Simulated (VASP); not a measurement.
# Al3Ga5As8 (P1) in VASP: single point with PBEsol

Aim: the single point of Al3Ga5As8 with PBEsol.

Program: VASP 6.6.1. These are calculated values, not measurements. Logs are shortened: lines on timing, memory, paths and dates and some standing lists are left out, and cuts for length are marked.

## 1. The cell of the first run

The typed cell holds 64 atoms: a = 11.331 Å, b = 11.331 Å, c = 11.331 Å, α = 90.00°, β = 90.00°, γ = 90.00°.

## 2. Single point, PBEsol

INCAR

```
PREC = Accurate
ENCUT = 520
EDIFF = 1E-7
ISMEAR = -1
SIGMA = 0.05
LREAL = Auto
LASPH = T
NELM = 60
ALGO = Normal
ISIF = 2
LWAVE = F
LCHARG = F
GGA = PS
NBANDS = 266
ISYM = 0
NCORE = 4
```

KPOINTS

```
Automatic mesh
0
Gamma
  1 1 1
  0.25 0.25 0.25
```

POSCAR

```
Al3Ga5As8
1.0
   11.3310226409      0.0000000000      0.0000000000
    0.0000000000     11.3310226409      0.0000000000
    0.0000000000      0.0000000000     11.3310226409
Ga Al As
20 12 32
Direct
    0.0001390000      0.9997780000      0.0000650000
    0.9998440000      0.0001890000      0.5002880000
    0.0006140000      0.5001980000      0.4996830000
    0.5001230000      0.0003940000      0.0005040000
    0.5001410000      0.0007800000      0.4997200000
    0.4994490000      0.4996980000      0.0002770000
    0.5001100000      0.5001430000      0.5005070000
    0.2503900000      0.2506000000      0.5000720000
    0.2500610000      0.7503370000      0.0000190000
    0.2498150000      0.7502770000      0.5000320000
    0.7500270000      0.2500720000      0.5001170000
    0.7506110000      0.7507100000      0.4992140000
    0.2500130000      0.0001400000      0.7500230000
    0.2501280000      0.5004030000      0.2506660000
    0.2502300000      0.5002860000      0.7500270000
    0.7499700000      0.9997360000      0.2505950000
    0.0006380000      0.2501840000      0.7496020000
    0.0001500000      0.7500990000      0.2503600000
    0.4998830000      0.2502050000      0.2506720000
    0.4997460000      0.2501860000      0.7499990000
    0.9999750000      0.5001570000      0.9998310000
    0.2498070000      0.2498320000      0.9994520000
    0.7501250000      0.2494590000      0.9995990000
    0.7495610000      0.7501080000      0.9999600000
    0.2493650000      0.9998300000      0.2496280000
    0.7497470000      0.0002280000      0.7497550000
    0.7495100000      0.4996930000      0.2497660000
    0.7498100000      0.4996860000      0.7496240000
    0.9994840000      0.2497420000      0.2497660000
    0.9997990000      0.7496610000      0.7495030000
    0.4994000000      0.7495100000      0.2496010000
    0.4994520000      0.7502630000      0.7495570000
    0.1248510000      0.1252090000      0.1249200000
    0.1252940000      0.1252320000      0.6247380000
    0.1251450000      0.6251020000      0.1250290000
    0.1254060000      0.6249140000      0.6249060000
    0.6251000000      0.1251480000      0.1255960000
    0.6248360000      0.1255840000      0.6249420000
    0.6249190000      0.6250100000      0.1250680000
    0.6256610000      0.6257300000      0.6247260000
    0.3746040000      0.3747860000      0.1252430000
    0.3749280000      0.3751580000      0.6253610000
    0.3749920000      0.8753010000      0.1249480000
    0.3747370000      0.8756620000      0.6246270000
    0.8748760000      0.3750740000      0.1249550000
    0.8754290000      0.3749210000      0.6247030000
    0.8747900000      0.8748150000      0.1250570000
    0.8750460000      0.8752480000      0.6249900000
    0.3745290000      0.1249820000      0.3747080000
    0.3753440000      0.1248360000      0.8748310000
    0.3748640000      0.6249500000      0.3756340000
    0.3749150000      0.6249530000      0.8752480000
    0.8746580000      0.1248810000      0.3753040000
    0.8755350000      0.1248280000      0.8744240000
    0.8748190000      0.6247640000      0.3745850000
    0.8748540000      0.6251610000      0.8750100000
    0.1248410000      0.3747410000      0.3746350000
    0.1252990000      0.3755450000      0.8746970000
    0.1246010000      0.8749560000      0.3753140000
    0.1248460000      0.8747320000      0.8746220000
    0.6247960000      0.3749890000      0.3755210000
    0.6247660000      0.3749560000      0.8750720000
    0.6244560000      0.8747230000      0.3746570000
    0.6246720000      0.8753430000      0.8750430000
```

Potentials or basis: VASP PAW PBE potentials, release 64 (Ga_d, Al, As).

Started as:

```console
> cat potpaw_PBE.64/Ga_d/POTCAR potpaw_PBE.64/Al/POTCAR potpaw_PBE.64/As/POTCAR > POTCAR
> mpirun -np 4 vasp_std > vasp.out
```

OUTCAR:

```text
PREC = Accurate
   ENCUT = 520
   EDIFF = 1E-7
   ISMEAR = -1
   LREAL = Auto
   LASPH = T
   NELM = 60
   ISIF = 2
   GGA = PS
   ISYM = 0

 ion  position               nearest neighbor table
   1  0.000  1.000  0.000-  33 2.45  60 2.45  54 2.46  47 2.46
   2  1.000  0.000  0.500-  48 2.45  53 2.45  34 2.45  59 2.45
   3  0.001  0.500  0.500-  36 2.45  57 2.45  55 2.46  46 2.46
   4  0.500  0.000  0.001-  43 2.45  37 2.45  50 2.45  64 2.45
   5  0.500  0.001  0.500-  38 2.45  49 2.45  44 2.46  63 2.46
   6  0.499  0.500  0.000-  41 2.45  52 2.45  62 2.45  39 2.46
[... 56 lines left out ...]
  63  0.624  0.875  0.375-  16 2.45  12 2.45  31 2.46   5 2.46
  64  0.625  0.875  0.875-  24 2.45   4 2.45  26 2.45  32 2.46

IMPORTANT INFORMATION: All symmetrisations will be switched off!
NOSYMM: (Re-)initialisation of all symmetry stuff for point group C_1.

----------------------------------------------------------------------------------------

                                     Primitive cell

  volume of cell :    1454.8135

  direct lattice vectors                    reciprocal lattice vectors
    11.331022641  0.000000000  0.000000000     0.088253288  0.000000000  0.000000000
     0.000000000 11.331022641  0.000000000     0.000000000  0.088253288  0.000000000
     0.000000000  0.000000000 11.331022641     0.000000000  0.000000000  0.088253288

  length of vectors
    11.331022641 11.331022641 11.331022641     0.088253288  0.088253288  0.088253288

  position of ions in fractional coordinates (direct lattice)
     0.000139000  0.999778000  0.000065000
     0.999844000  0.000189000  0.500288000
     0.000614000  0.500198000  0.499683000
     0.500123000  0.000394000  0.000504000
     0.500141000  0.000780000  0.499720000
     0.499449000  0.499698000  0.000277000
[... 56 lines left out ...]
     0.624456000  0.874723000  0.374657000
     0.624672000  0.875343000  0.875043000

  ion indices of the primitive-cell ions
   primitive index   ion index
                 1           1
                 2           2
                 3           3
                 4           4
                 5           5
                 6           6
[... 56 lines left out ...]
                63          63
                64          64

----------------------------------------------------------------------------------------

 KPOINTS: Automatic mesh

Automatic generation of k-mesh.
 Grid dimensions read from file:
[... 46 lines left out ...]
   EDIFFG = 0.1E-05   stopping-criterion for IOM
   NSW    =      0    number of steps for IOM
   IBRION =     -1    ionic relax: 0-MD 1-quasi-New 2-CG
   NFREE  =      0    steps in history (QN), initial steepest desc. (CG)
   ISIF   =      2    stress and relaxation
   ISYM   =      0    0-nonsym 1-usesym 2-fastsym
   POTIM  = 0.5000    time-step for ionic-motion
   TEBEG  =    0.0;   TEEND  =   0.0 temperature during run
   PSTRESS=    0.0 pullay stress
   NELECT =     456.0000    total number of electrons
   NUPDOWN=      -1.0000    fix difference up-down
   EMIN   =  10.00;   EMAX   =-10.00  energy-range for DOS
   EFERMI =   0.00;   METHOD = LEGACY
   ISMEAR =    -1;   SIGMA  =   0.05  broadening in eV -4-tet -1-fermi 0-gaus
   EFERMI_NEDOS =   21; number of points for ismear=-14 and -15
   IALGO  =     38    algorithm
   IMIX   =      4    mixing-type and parameters
     AMIX     =   0.40;   BMIX     =  1.00
     AMIX_MAG =   1.60;   BMIX_MAG =  1.00
  volume/ion in A,a.u.               =      22.73       153.40
  Fermi-wavevector in a.u.,A,eV,Ry     =   1.112058  2.101484 16.825950  1.236672
  Thomas-Fermi vector in A             =   2.248628
   LORBIT       =      0    0 simple, 1 ext, 2 COOP (PROOUT), +10 PAW based schemes
   GGA     = PS    functional components
   LHFCALC =     F    Hartree Fock is set to
   AEXX    =    0.0000 exact exchange contribution
   IVDW    =     0    specifies the selected vdW correction
   LEPSILON=     F    determine dielectric tensor
   LRPA    =     F    only Hartree local field effects (RPA)
 non-spin polarized calculation
  energy-cutoff  :      520.00
  volume of cell :     1454.81
 maximum number of plane-waves:     39213
   NGX = 43   NGY = 43   NGZ = 43

 number of electron     456.0000397 magnetization

 Free energy of the ion-electron system (eV)
  ---------------------------------------------------
  ext. energy  EPLUGINS =         0.00000000
  ---------------------------------------------------
  free energy    TOTEN  =      -302.38001596 eV

  energy without entropy =     -302.38001538  energy(sigma->0) =     -302.38001567

 E-fermi :   4.3682     XC(G=0):  -9.5355

 val. band max:        3.5597793730   @ k =   0.2500   0.2500   0.2500
 cond. band min:       5.1397696288   @ k =   0.2500   0.2500   0.2500
 fundamental gap:      1.5799902559
 Fermi energy:         4.3682062849

 k-point     1 :       0.2500    0.2500    0.2500
  band No.  band energies     occupation
      1     -10.9406      2.00000
      2     -10.9358      2.00000
      3     -10.9266      2.00000
      4     -10.9251      2.00000
      5     -10.9237      2.00000
      6     -10.9231      2.00000
[... 961 lines left out ...]
    239       6.0957      0.00000
    240       6.1450      0.00000
 [bands above 240 left out]

------------------------ aborting loop because EDIFF is reached ----------------------------------------

  FORCE on cell =-STRESS in cart. coord.  units (eV):
  Direction    XX          YY          ZZ          XY          YZ          ZX
  --------------------------------------------------------------------------------------
  -------------------------------------------------------------------------------------
  Total        2.2643800      2.2773908      2.2297715     -0.0244195     -0.0095480      0.0237500
  in kB        2.4937480      2.5080767      2.4556339     -0.0268930     -0.0105151      0.0261557
  external PRESSURE =       2.4858196 kB  Pullay stress =       0.0000000 kB

 VOLUME and BASIS-vectors are now :
 -----------------------------------------------------------------------------
  energy-cutoff  :      520.00
  volume of cell :     1454.81
      direct lattice vectors                 reciprocal lattice vectors
    11.331022641  0.000000000  0.000000000     0.088253288  0.000000000  0.000000000
     0.000000000 11.331022641  0.000000000     0.000000000  0.088253288  0.000000000
     0.000000000  0.000000000 11.331022641     0.000000000  0.000000000  0.088253288

 POSITION                                       TOTAL-FORCE (eV/Angst)
 -----------------------------------------------------------------------------------
      0.00158     11.32851      0.00074        -0.001482     -0.008211     -0.005080
     11.32926      0.00214      5.66877        -0.001886     -0.004298     -0.011145
      0.00696      5.66775      5.66192        -0.008925     -0.006938     -0.000099
      5.66691      0.00446      0.00571        -0.000248      0.001460     -0.016560
      5.66711      0.00884      5.66234        -0.006969     -0.000847     -0.002315
      5.65927      5.66209      0.00314         0.001509     -0.002417      0.010784
[... 56 lines left out ...]
      7.07573      9.91151      4.24525         0.029787      0.027308      0.026370
      7.07817      9.91853      9.91513         0.001654     -0.005637      0.001082
 -----------------------------------------------------------------------------------
    total drift:                                0.022274     -0.061227     -0.058190

  FREE ENERGIE OF THE ION-ELECTRON SYSTEM (eV)
  ---------------------------------------------------
  free  energy   TOTEN  =      -302.3800159616 eV

  energy  without entropy=     -302.3800153769  energy(sigma->0) =     -302.38001567
```

Run time: 32 min. Hardware: 4 MPI ranks of AMD EPYC 7R13 (Zen 3), shared host; peak memory 0.53 GiB.

What came out:

| Quantity | Value |
| --- | --- |
| Free energy | -302.3800 eV |
| Pressure | 0.2 GPa |
| Largest force | 0.050 eV/Å |
| Band gap on the k mesh | 1.58 eV |

Forces in eV/Å, atoms in the order of the input:
```
Ga  -0.001 -0.008 -0.005
Ga  -0.002 -0.004 -0.011
Ga  -0.009 -0.007  0.000
Ga   0.000  0.001 -0.017
Ga  -0.007 -0.001 -0.002
Ga   0.002 -0.002  0.011
Ga  -0.007 -0.005  0.011
Ga  -0.010 -0.008 -0.005
Ga  -0.009 -0.008  0.004
Ga  -0.005 -0.013  0.006
Ga  -0.012 -0.006  0.001
Ga  -0.006 -0.009  0.001
Ga  -0.008  0.008 -0.003
Ga  -0.003 -0.010 -0.015
Ga   0.001 -0.010 -0.015
Ga  -0.008 -0.001 -0.010
Ga   0.003 -0.003 -0.006
Ga  -0.009 -0.005 -0.013
Ga  -0.004 -0.005 -0.010
Ga  -0.001 -0.006 -0.010
Al  -0.003  0.002  0.006
Al   0.012  0.002 -0.008
Al   0.010  0.016  0.018
Al  -0.006  0.002 -0.015
Al  -0.002 -0.005  0.009
Al  -0.001  0.001  0.002
Al  -0.004 -0.008  0.010
Al   0.011  0.021  0.004
Al  -0.010 -0.002  0.007
Al   0.003 -0.002  0.001
Al  -0.003  0.002  0.006
Al   0.018  0.010  0.014
As  -0.016 -0.026 -0.016
As   0.002 -0.003  0.027
As   0.016  0.025  0.025
As  -0.005  0.009  0.001
As  -0.007 -0.013 -0.009
As   0.005 -0.008  0.007
As  -0.023 -0.020 -0.022
As  -0.027 -0.015 -0.018
As   0.029  0.027  0.016
As   0.018  0.015 -0.004
As  -0.015 -0.023 -0.013
As  -0.006 -0.013 -0.008
As  -0.009 -0.017 -0.013
As  -0.011  0.002  0.005
As   0.029  0.030  0.027
As  -0.015 -0.011 -0.019
As   0.028  0.019  0.025
As  -0.012  0.008  0.008
As  -0.002  0.007 -0.021
As  -0.007  0.008 -0.015
As   0.013  0.004 -0.009
As   0.005  0.007  0.010
As   0.026  0.026  0.034
As  -0.012 -0.015 -0.014
As   0.025  0.023  0.028
As  -0.019 -0.031 -0.012
As   0.015  0.007 -0.013
As   0.022  0.029  0.030
As   0.010  0.002 -0.020
As  -0.016 -0.010 -0.011
As   0.030  0.027  0.026
As   0.002 -0.006  0.001
```

Levels at points of the mesh, in eV from the valence-band top:
```tsv
k point	band 226	band 227	band 228	band 229	band 230	band 231
(0.25, 0.25, 0.25)	-0.42	0.00	0.00	1.58	1.80	1.88
```

Caveat: the PAW data sets were made with another functional, which shifts forces and pressure a little; a shifted mesh leaves out Γ, where band edges can lie. A k mesh can miss the band edges.
